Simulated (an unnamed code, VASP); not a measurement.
Given: the input of a run of the unnamed code on SnSe.

input.yaml

```yaml
crystal:
  lattice:
    - [0.0, 2.9485541872, 2.9485541872]
    - [2.9485541872, 0.0, 2.9485541872]
    - [2.9485541872, 2.9485541872, 0.0]
  atoms:
    - { symbol: Sn, position: [0.0, 0.0, 0.0] }
    - { symbol: Se, position: [0.5, 0.5, 0.5] }
hamiltonian:
  xc: { name: BHLYP }
  pseudopotentials: { kind: paw }
kpoints:
  mp_grid: { grid: [4, 4, 4] }
scf:
  occupations: { method: fermi_dirac, width: 0.05 }
output:
  forces: true
  stress: true
  eigenvalues: true
```

Potentials or basis: unnamed-code PAW.

Launch:

```console
$ dft run input.yaml --threads 2 --pin off --max-ram 5632MiB --backend cpu --events-out ev --progress --plain --runs-dir out
```

Task: Translate it to VASP 6.6.1. Potentials there: VASP PAW PBE potentials, release 64 (Sn_d, Se).

Result: As run (the cutoff follows the program's own potentials):

File POSCAR:

```
SnSe
1.0
    0.0000000000      2.9485541872      2.9485541872
    2.9485541872      0.0000000000      2.9485541872
    2.9485541872      2.9485541872      0.0000000000
Sn Se
1 1
Direct
    0.0000000000      0.0000000000      0.0000000000
    0.5000000000      0.5000000000      0.5000000000
```

Contents of INCAR.step1:

```
SYSTEM = SnSe
ALGO = Normal ; EDIFF = 1E-5
ENCUT = 520 ; GGA = PE
ISIF = 2 ; ISMEAR = -1
LASPH = .True. ; LCHARG = .False.
LREAL = .False. ; LWAVE = .True.
NBANDS = 17 ; NELM = 80
PREC = Accurate ; SIGMA = 0.05
```

Contents of INCAR.step2:

```
SYSTEM = SnSe
AEXX = 0.5 ; AGGAC = 1.0
AGGAX = 0.5 ; ALDAC = 0.0
ALDAX = 0.5 ; ALGO = Normal
EDIFF = 1E-7 ; ENCUT = 520
GGA = B5 ; ISIF = 2
ISMEAR = -1 ; ISTART = 1
LASPH = .True. ; LCHARG = .False.
LHFCALC = .True. ; LREAL = .False.
LWAVE = .False. ; NBANDS = 17
NELM = 80 ; PREC = Accurate
PRECFOCK = Normal ; SIGMA = 0.05
```

File KPOINTS:

```
k-points
0
Gamma
  4 4 4
  0 0 0
```

Potentials or basis: VASP PAW PBE potentials, release 64 (Sn_d, Se).

Launch:

```console
$ cat potpaw_PBE.64/Sn_d/POTCAR potpaw_PBE.64/Se/POTCAR > POTCAR
$ cp INCAR.step1 INCAR
$ mpirun -np 1 vasp_std > vasp.out
$ cp INCAR.step2 INCAR
$ mpirun -np 1 vasp_std > vasp.out
```

Both were run:

|  | VASP | unnamed code | unnamed code less VASP |
| --- | --- | --- | --- |
| gap on the k mesh at the Fermi level (eV) | 1.59 | 1.30 | -0.295 |
| least direct gap on the mesh (eV) | 1.59 | 1.30 | -0.295 |
| pressure (GPa) | 4.6 | 5.0 | +0.44 |

VASP's potentials were made for PBE, not for BHLYP. One of these differences is far larger than is usual between the two programs; its cause wasn't traced. VASP's potentials hold 20 valence electrons a cell and the unnamed code's 30, so a difference there can come from the potentials and not from the codes.

The k mesh is coarse, so the values compare programs but aren't converged.

Time and hardware:

|  | unnamed code | VASP |
| --- | --- | --- |
| wall time | 9.4 s | not given |
| run on | 2 threads | 1 core |
| processor | Arm Neoverse V2 | Intel Xeon Platinum 8488C (Sapphire Rapids) |
| launch command | `dft run input.yaml --threads 2 --pin off --max-ram 5632MiB --backend cpu --events-out ev --progress --plain --runs-dir out` | `mpirun -np 1 vasp_std > vasp.out` |

Each run was timed once on a host shared with other jobs, which can slow it. A time includes anything else that the run computed. The unnamed code was a development build. These times show the scale of the cost.
